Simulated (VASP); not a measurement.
Here is a VASP 6.6.1 calculation.

INCAR

```
SYSTEM = Tl
PREC = Accurate
ENCUT = 520
EDIFF = 1E-7
ISMEAR = -1
SIGMA = 0.08
LREAL = .FALSE.
LASPH = .TRUE.
NELM = 100
ALGO = Normal
ISIF = 2
LWAVE = .FALSE.
LCHARG = .FALSE.
GGA = PE
NBANDS = 12
```

The input KPOINTS:

```
Automatic mesh
0
G
  13 13 13
  0 0 0
```

The input POSCAR:

```
Tl
1.0
    3.2291887796      0.0000000000      0.0000000000
    0.0000000000      3.2291887796      0.0000000000
    0.0000000000      0.0000000000      3.2291887796
Tl
1
Direct
    0.0000000000      0.0000000000      0.0000000000
```

Potentials or basis: VASP PAW PBE potentials, release 64 (Tl_d).

Launch:

```console
$ cat potpaw_PBE.64/Tl_d/POTCAR > POTCAR
$ mpirun -np 1 vasp_std > vasp.out
```

Problem. Estimate the pressure.

Solution. 0.4 GPa.

The PBE single point behind this needed 23 s on one MPI rank of Intel Xeon Platinum 8175M (Skylake/Cascade Lake). The host was shared with other jobs.
